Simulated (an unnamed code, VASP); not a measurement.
# One calculation of TiTe, two programs

```
CELL_PARAMETERS angstrom
3.71607 0.00000 0.00000
0.00000 3.71607 0.00000
0.00000 0.00000 3.71607
ATOMIC_POSITIONS crystal
Ti 0.00000 0.00000 0.00000
Te 0.50000 0.50000 0.50000
```

Alike in both runs: task single point; functional PBE; k mesh 6 × 6 × 6; occupations gaussian, width 0.1 eV; no spin polarisation.

|  | VASP | unnamed code |
| --- | --- | --- |
| version | VASP 6.6.1 | unnamed code |
| potentials or method | VASP PAW PBE potentials, release 64 (Ti_sv, Te), cutoff 520 eV | scalar-relativistic, plane waves, PAW |
| valence electrons in the cell | 18 | 28 |

|  | VASP | unnamed code | unnamed code less VASP |
| --- | --- | --- | --- |
| gap on the k mesh at the Fermi level (eV) | none | none | - |
| pressure (GPa) | -13.3 | -13.3 | -0.03 |

A gap of «none» marks a metal or a gap that the smearing closes. VASP's potentials hold 18 valence electrons a cell and the unnamed code's 28, so a difference there can come from the potentials and not from the codes.

Spin-orbit coupling is off throughout.

How long it took:

|  | VASP | unnamed code |
| --- | --- | --- |
| wall time | not given | 1.5 s |
| run on | 1 core | 1 thread |
| processor | Intel Xeon Platinum 8488C (Sapphire Rapids) | Intel Xeon at 2.7 GHz |
| launch command | `mpirun -np 1 vasp_std > vasp.out` | `dft run input.yaml --threads 1 --pin off --max-ram 2560MiB --backend cpu --events-out ev --progress --plain --runs-dir out` |

Each time is that of a single run on a host shared with other jobs, which can slow it. A time includes anything else that the run computed. The unnamed code was a development build.
